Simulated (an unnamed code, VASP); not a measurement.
**TaSi5B2: VASP beside the unnamed code**

```
Ta Si B
1.0
     0.00000    3.96871    3.96871
     3.96871    0.00000    3.96871
     3.96871    3.96871    0.00000
Ta Si B
1 5 2
Cartesian
  0.0000 0.0000 0.0000
  6.8175 6.8175 6.8175
  5.0887 5.0887 6.8175
  5.0887 6.8175 5.0887
  6.8175 5.0887 5.0887
  1.9844 1.9844 1.9844
  5.9531 5.9531 5.9531
  3.9687 3.9687 3.9687
```

Alike in both runs: task relaxation of cell and atoms; functional PBE; k mesh 4 × 4 × 4; occupations gaussian, width 0.2 eV; no spin polarisation.

|  | VASP | unnamed code |
| --- | --- | --- |
| version | VASP 6.6.1 | unnamed code |
| potentials or method | VASP PAW PBE potentials, release 64 (Ta_pv, Si, B), cutoff 500 eV | scalar-relativistic, plane waves, PAW |
| valence electrons in the cell | 37 | 39 |

The unnamed code gave:

| Quantity | Value |
| --- | --- |
| gap on the k mesh at the Fermi level, each at its own relaxed structure (eV) | none |
| relaxed volume (Å³/atom) | 28.95 |
| relaxed cell length with the largest relative difference (Å) | 6.893 |

**Question.** What did VASP give for the same quantities?

**Answer.** gap on the k mesh at the Fermi level, each at its own relaxed structure (eV): none; relaxed volume (Å³/atom): 28.99; relaxed cell length with the largest relative difference (Å): 6.896.

A gap of «none» marks a metal or a gap that the smearing closes. VASP's potentials hold 37 valence electrons a cell and the unnamed code's 39, so a difference there can come from the potentials and not from the codes.

Neither program's run includes spin-orbit coupling. Noted on VASP's run: the volume moved by over 15 %.

How long it took:

- unnamed code: 28 s of wall time on 1 thread of an Intel Xeon Platinum 8488C (Sapphire Rapids), started by `dft run input.yaml --threads 1 --pin off --max-ram 2560MiB --backend cpu --events-out ev --progress --plain --runs-dir out`.

Each time is that of a single run on a shared host, so it is rough. The unnamed code's time covers its whole relaxation, of 10 steps. The unnamed code was a development build.
